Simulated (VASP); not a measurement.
# Na3AlO3 (Cmmm) in VASP: single point with PBE

Aim: the single point of Na3AlO3 with PBE.

Everything below comes from runs of VASP 6.6.1. Logs are shortened: lines on timing, memory, paths and dates and some standing lists are left out, and cuts for length are marked.

## (1) The cell of the first run

The structure is orthorhombic, space group Cmmm (No. 65). Conventional cell: a = 6.605 Å, b = 6.986 Å, c = 7.327 Å, α = 90.00°, β = 90.00°, γ = 90.00°. Within 3.5 Å of Na (site symmetry 2/m) lie 6 Na at 2.40 to 3.49 Å and 6 O at 2.40 to 3.14 Å. Na (site symmetry mmm) has 2 O at 2.03 Å and 4 Na at 2.40 Å within 2.7 Å. Within 2.2 Å of Al (site symmetry mmm) lie 2 O at 1.64 Å. O (site symmetry mm2) has 1 Al at 1.64 Å and 1 Na at 2.03 Å within 2.2 Å. Within 3.5 Å of O (site symmetry mmm) lie 8 Na at 2.40 to 3.49 Å.

The cell was generated, and may not be a known phase.

## (2) Single point, PBE

INCAR reads:

```
SYSTEM = Na3AlO3
ALGO = Normal ; EDIFF = 1E-6
ENCUT = 600 ; GGA = PE
GGA_COMPAT = .FALSE. ; ISIF = 2
ISMEAR = 0 ; LASPH = .TRUE.
LCHARG = .TRUE. ; LELF = .TRUE.
LREAL = .FALSE. ; LVHAR = .TRUE.
LWAVE = .FALSE. ; NBANDS = 30
NELM = 120 ; PREC = Accurate
SIGMA = 0.15
```

KPOINTS reads:

```
k-points
0
G
  3 3 2
  0 0 0
```

POSCAR reads:

```
Na3AlO3
1.0
    3.3025405987     -3.4929772916      0.0000000000
    3.3025405987      3.4929772916      0.0000000000
    0.0000000000      0.0000000000      7.3269522651
Na Al O
3 1 3
Direct
    0.0000000000      0.5000000000      0.5000000000
    0.5000000000      0.0000000000      0.5000000000
    0.0000000000      0.0000000000      0.5000000000
    0.0000000000      0.0000000000      0.0000000000
    0.0000000000      0.0000000000      0.2232776904
    0.0000000000      0.0000000000      0.7767223096
    0.5000000000      0.5000000000      0.5000000000
```

Potentials or basis: VASP PAW PBE potentials, release 64 (Na_pv, Al, O).

Started as:

```
$ cat potpaw_PBE.64/Na_pv/POTCAR potpaw_PBE.64/Al/POTCAR potpaw_PBE.64/O/POTCAR > POTCAR
$ mpirun -np 1 vasp_std > vasp.out
```

OUTCAR:

```text
SYSTEM = Na3AlO3
   EDIFF = 1E-6
   ENCUT = 600
   GGA = PE
   ISIF = 2
   ISMEAR = 0
   LASPH = .TRUE.
   LREAL = .FALSE.
   NELM = 120
   PREC = Accurate

 ion  position               nearest neighbor table
   1  0.000  0.500  0.500-   3 2.40   3 2.40
   2  0.500  0.000  0.500-   3 2.40   3 2.40
   3  0.000  0.000  0.500-   5 2.03   6 2.03   1 2.40   2 2.40   1 2.40   2 2.40
   4  0.000  0.000  0.000-   5 1.64   6 1.64
   5  0.000  0.000  0.223-   4 1.64   3 2.03
   6  0.000  0.000  0.777-   4 1.64   3 2.03
   7  0.500  0.500  0.500-

  LATTYP: Found a base centered orthorhombic cell.
 ALAT       =     6.6050811974
 B/A-ratio  =     1.0576636947
 C/A-ratio  =     1.1092902640

  Lattice vectors:

 A1 = (   3.3025405987,  -3.4929772916,   0.0000000000)
 A2 = (   3.3025405987,   3.4929772916,   0.0000000000)
 A3 = (   0.0000000000,   0.0000000000,   7.3269522651)

Analysis of symmetry for initial positions (statically):
=====================================================================
 Subroutine PRICEL returns:
 Original cell was already a primitive cell.

 Routine SETGRP: Setting up the symmetry group for a
 base centered orthorhombic supercell.

 Subroutine GETGRP returns: Found  8 space group operations
 (whereof  8 operations were pure point group operations)
 out of a pool of  8 trial point group operations.

The static configuration has the point symmetry D_2h.

Analysis of symmetry for dynamics (positions and initial velocities):
=====================================================================
 Subroutine PRICEL returns:
 Original cell was already a primitive cell.

 Routine SETGRP: Setting up the symmetry group for a
 base centered orthorhombic supercell.

 Subroutine GETGRP returns: Found  8 space group operations
 (whereof  8 operations were pure point group operations)
 out of a pool of  8 trial point group operations.

The dynamic configuration has the point symmetry D_2h.

 Subroutine INISYM returns: Found  8 space group operations
 (whereof  8 operations are pure point group operations),
 and found     1 'primitive' translations

----------------------------------------------------------------------------------------

                                     Primitive cell

  volume of cell :     169.0430

  direct lattice vectors                    reciprocal lattice vectors
     3.302540599 -3.492977292  0.000000000     0.151398593 -0.143144360  0.000000000
     3.302540599  3.492977292  0.000000000     0.151398593  0.143144360  0.000000000
     0.000000000  0.000000000  7.326952265     0.000000000  0.000000000  0.136482396

  length of vectors
     4.807043246  4.807043246  7.326952265     0.208355086  0.208355086  0.136482396

  position of ions in fractional coordinates (direct lattice)
     0.000000000  0.500000000  0.500000000
     0.500000000  0.000000000  0.500000000
     0.000000000  0.000000000  0.500000000
     0.000000000  0.000000000  0.000000000
     0.000000000  0.000000000  0.223277690
     0.000000000  0.000000000  0.776722310
     0.500000000  0.500000000  0.500000000

  ion indices of the primitive-cell ions
   primitive index   ion index
                 1           1
                 2           2
                 3           3
                 4           4
                 5           5
                 6           6
                 7           7

----------------------------------------------------------------------------------------

 KPOINTS: k-points

Automatic generation of k-mesh.
 Grid dimensions read from file:
 generate k-points for:    3    3    2

 Generating k-lattice:

  Cartesian coordinates                     Fractional coordinates (reciprocal lattice)
     0.050466198 -0.047714787  0.000000000     0.333333333  0.000000000  0.000000000
     0.050466198  0.047714787  0.000000000     0.000000000  0.333333333  0.000000000
     0.000000000  0.000000000  0.068241198     0.000000000  0.000000000  0.500000000

  Length of vectors
     0.069451695  0.069451695  0.068241198

  Shift w.r.t. Gamma in fractional coordinates (k-lattice)
     0.000000000  0.000000000  0.000000000

 Subroutine IBZKPT returns following result:
 ===========================================

 Found      8 irreducible k-points:

 Following reciprocal coordinates:
            Coordinates               Weight
  0.000000  0.000000  0.000000      1.000000
  0.333333  0.000000  0.000000      4.000000
  0.333333  0.333333  0.000000      2.000000
 -0.333333  0.333333  0.000000      2.000000
  0.000000  0.000000  0.500000      1.000000
  0.333333  0.000000  0.500000      4.000000
  0.333333  0.333333  0.500000      2.000000
 -0.333333  0.333333  0.500000      2.000000
   k-points           NKPTS =      8   k-points in BZ     NKDIM =      8   number of bands    NBANDS=     30
   number of dos      NEDOS =    301   number of ions     NIONS =      7
   total plane-waves  NPLWV =  96000
   dimension x,y,z NGX =    40 NGY =   40 NGZ =   60
   dimension x,y,z NGXF=    80 NGYF=   80 NGZF=  120
   ions per type =               3   1   3
   NGX,Y,Z   is equivalent  to a cutoff of  13.83, 13.83, 13.61 a.u.
   NGXF,Y,Z  is equivalent  to a cutoff of  27.67, 27.67, 27.23 a.u.
 SYSTEM =  Na3AlO3
   PREC   = accura    normal or accurate (medium, high low for compatibility)
   ISTART =      0    job   : 0-new  1-cont  2-samecut
   ICHARG =      2    charge: 1-file 2-atom 10-const
   ISPIN  =      1    spin polarized calculation?
   LNONCOLLINEAR =      F non collinear calculations
   LSORBIT =      F    spin-orbit coupling
   LASPH  =      T    aspherical Exc in radial PAW
   ENCUT  =  600.0 eV  44.10 Ry    6.64 a.u.   9.60  9.60 14.63*2*pi/ulx,y,z
   NELM   =    120;   NELMIN=  2; NELMDL= -5     # of ELM steps
   EDIFF  = 0.1E-05   stopping-criterion for ELM
   LREAL  =      F    real-space projection
   EDIFFG = 0.1E-04   stopping-criterion for IOM
   NSW    =      0    number of steps for IOM
   IBRION =     -1    ionic relax: 0-MD 1-quasi-New 2-CG
   NFREE  =      0    steps in history (QN), initial steepest desc. (CG)
   ISIF   =      2    stress and relaxation
   ISYM   =      2    0-nonsym 1-usesym 2-fastsym
   POTIM  = 0.5000    time-step for ionic-motion
   TEBEG  =    0.0;   TEEND  =   0.0 temperature during run
   PSTRESS=    0.0 pullay stress
   NELECT =      42.0000    total number of electrons
   NUPDOWN=      -1.0000    fix difference up-down
   EMIN   =  10.00;   EMAX   =-10.00  energy-range for DOS
   EFERMI =   0.00;   METHOD = LEGACY
   ISMEAR =     0;   SIGMA  =   0.15  broadening in eV -4-tet -1-fermi 0-gaus
   EFERMI_NEDOS =   21; number of points for ismear=-14 and -15
   IALGO  =     38    algorithm
   IMIX   =      4    mixing-type and parameters
     AMIX     =   0.40;   BMIX     =  1.00
     AMIX_MAG =   1.60;   BMIX_MAG =  1.00
  volume/ion in A,a.u.               =      24.15       162.97
  Fermi-wavevector in a.u.,A,eV,Ry     =   1.029182  1.944872 14.411502  1.059216
  Thomas-Fermi vector in A             =   2.163216
   LORBIT       =      0    0 simple, 1 ext, 2 COOP (PROOUT), +10 PAW based schemes
   GGA     = PE    functional components
   LHFCALC =     F    Hartree Fock is set to
   AEXX    =    0.0000 exact exchange contribution
   IVDW    =     0    specifies the selected vdW correction
   LEPSILON=     F    determine dielectric tensor
   LRPA    =     F    only Hartree local field effects (RPA)
 non-spin polarized calculation
 Gauss-broadening in eV      SIGMA  =   0.15
  energy-cutoff  :      600.00
  volume of cell :      169.04
 maximum number of plane-waves:      5677
 NGX is ok and might be reduce to    40

 number of electron      42.0000020 magnetization

 Free energy of the ion-electron system (eV)
  ---------------------------------------------------
  ext. energy  EPLUGINS =         0.00000000
  ---------------------------------------------------
  free energy    TOTEN  =       -28.90577298 eV

  energy without entropy =      -28.88276005  energy(sigma->0) =      -28.89426651

 E-fermi :  -0.2093     XC(G=0):  -6.5674

 val. band max:       -0.3266620775   @ k =   0.0000   0.0000   0.0000
 cond. band min:       0.4948059492   @ k =   0.0000   0.0000   0.5000
 fundamental gap:      0.8214680268
 Fermi energy:        -0.2092993348

 k-point     1 :       0.0000    0.0000    0.0000
  band No.  band energies     occupation
      1     -25.3758      2.00000
      2     -25.3111      2.00000
      3     -24.8816      2.00000
      4     -24.2869      2.00000
      5     -24.2866      2.00000
      6     -24.2014      2.00000
[... 22 lines left out ...]
     29       7.0748      0.00000
     30       7.6292      0.00000

 k-point     2 :       0.3333    0.0000    0.0000
  band No.  band energies     occupation
      1     -25.3486      2.00000
      2     -25.2152      2.00000
      3     -24.8776      2.00000
      4     -24.4197      2.00000
      5     -24.2867      2.00000
      6     -24.2053      2.00000
[... 22 lines left out ...]
     29       6.8700      0.00000
     30       7.0188      0.00000

 k-point     3 :       0.3333    0.3333    0.0000
  band No.  band energies     occupation
      1     -25.2470      2.00000
      2     -25.1935      2.00000
      3     -24.8736      2.00000
      4     -24.4389      2.00000
      5     -24.4003      2.00000
      6     -24.2064      2.00000
[... 22 lines left out ...]
     29       6.0121      0.00000
     30       6.7368      0.00000

 k-point     4 :      -0.3333    0.3333    0.0000
  band No.  band energies     occupation
      1     -25.2494      2.00000
      2     -25.1912      2.00000
      3     -24.8736      2.00000
      4     -24.4385      2.00000
      5     -24.4004      2.00000
      6     -24.2062      2.00000
[... 22 lines left out ...]
     29       5.6935      0.00000
     30       7.1322      0.00000

 k-point     5 :       0.0000    0.0000    0.5000
  band No.  band energies     occupation
      1     -25.3758      2.00000
      2     -25.3111      2.00000
      3     -24.8822      2.00000
      4     -24.2869      2.00000
      5     -24.2866      2.00000
      6     -24.2014      2.00000
[... 22 lines left out ...]
     29       6.5010      0.00000
     30       7.0707      0.00000

 k-point     6 :       0.3333    0.0000    0.5000
  band No.  band energies     occupation
      1     -25.3486      2.00000
      2     -25.2152      2.00000
      3     -24.8783      2.00000
      4     -24.4197      2.00000
      5     -24.2867      2.00000
      6     -24.2053      2.00000
[... 22 lines left out ...]
     29       6.9119      0.00000
     30       7.1016      0.00000

 k-point     7 :       0.3333    0.3333    0.5000
  band No.  band energies     occupation
      1     -25.2470      2.00000
      2     -25.1935      2.00000
      3     -24.8743      2.00000
      4     -24.4389      2.00000
      5     -24.4003      2.00000
      6     -24.2064      2.00000
[... 22 lines left out ...]
     29       6.8921      0.00000
     30       6.9644      0.00000

 k-point     8 :      -0.3333    0.3333    0.5000
  band No.  band energies     occupation
      1     -25.2494      2.00000
      2     -25.1912      2.00000
      3     -24.8743      2.00000
      4     -24.4385      2.00000
      5     -24.4004      2.00000
      6     -24.2062      2.00000
[... 22 lines left out ...]
     29       6.6661      0.00000
     30       7.0070      0.00000

------------------------ aborting loop because EDIFF is reached ----------------------------------------

  FORCE on cell =-STRESS in cart. coord.  units (eV):
  Direction    XX          YY          ZZ          XY          YZ          ZX
  --------------------------------------------------------------------------------------
  -------------------------------------------------------------------------------------
  Total        0.3763469      0.0148578      0.8448373      0.0000000      0.0000000      0.0000000
  in kB        3.5669883      0.1408216      8.0073049      0.0000000      0.0000000      0.0000000
  external PRESSURE =       3.9050382 kB  Pullay stress =       0.0000000 kB

 VOLUME and BASIS-vectors are now :
 -----------------------------------------------------------------------------
  energy-cutoff  :      600.00
  volume of cell :      169.04
      direct lattice vectors                 reciprocal lattice vectors
     3.302540599 -3.492977292  0.000000000     0.151398593 -0.143144360  0.000000000
     3.302540599  3.492977292  0.000000000     0.151398593  0.143144360  0.000000000
     0.000000000  0.000000000  7.326952265     0.000000000  0.000000000  0.136482396

 POSITION                                       TOTAL-FORCE (eV/Angst)
 -----------------------------------------------------------------------------------
      1.65127      1.74649      3.66348         0.000000      0.000000      0.000000
      1.65127     -1.74649      3.66348         0.000000     -0.000000      0.000000
      0.00000      0.00000      3.66348         0.000000      0.000000      0.000000
      0.00000      0.00000      0.00000         0.000000      0.000000      0.000000
      0.00000      0.00000      1.63594        -0.000000      0.000000      0.030352
      0.00000      0.00000      5.69101        -0.000000      0.000000     -0.030352
      3.30254      0.00000      3.66348         0.000000     -0.000000      0.000000
 -----------------------------------------------------------------------------------
    total drift:                                0.000000      0.000000     -0.000000

  FREE ENERGIE OF THE ION-ELECTRON SYSTEM (eV)
  ---------------------------------------------------
  free  energy   TOTEN  =       -28.9057729768 eV

  energy  without entropy=      -28.8827600498  energy(sigma->0) =      -28.89426651
```

It took 70 s on 1 thread of Intel Xeon 8481C, shared host; peak memory 0.31 GiB.

What came out:

```
Free energy            : -28.9058 eV
Pressure               : 0.4 GPa
Largest force          : 0.030 eV/Å
Band gap on the k mesh : 0.03 eV (least direct gap 0.13 eV)
```

Forces on the atoms (eV/Å):
```
Na   0.000  0.000  0.000
Na   0.000  0.000  0.000
Na   0.000  0.000  0.000
Al   0.000  0.000  0.000
O    0.000  0.000  0.030
O    0.000  0.000 -0.030
O    0.000  0.000  0.000
```

Stress tensor (GPa, compression positive):
```
0.36 0.00 0.00
0.00 0.01 0.00
0.00 0.00 0.80
```

Caveat: the k points lie up to 0.44 Å⁻¹ apart; the smearing spreads over this small gap; semilocal functionals underestimate gaps, and a narrow one can read as zero. A k mesh can miss the band edges.

The gap in the log of VASP goes by the Fermi energy; the results here count the filled bands.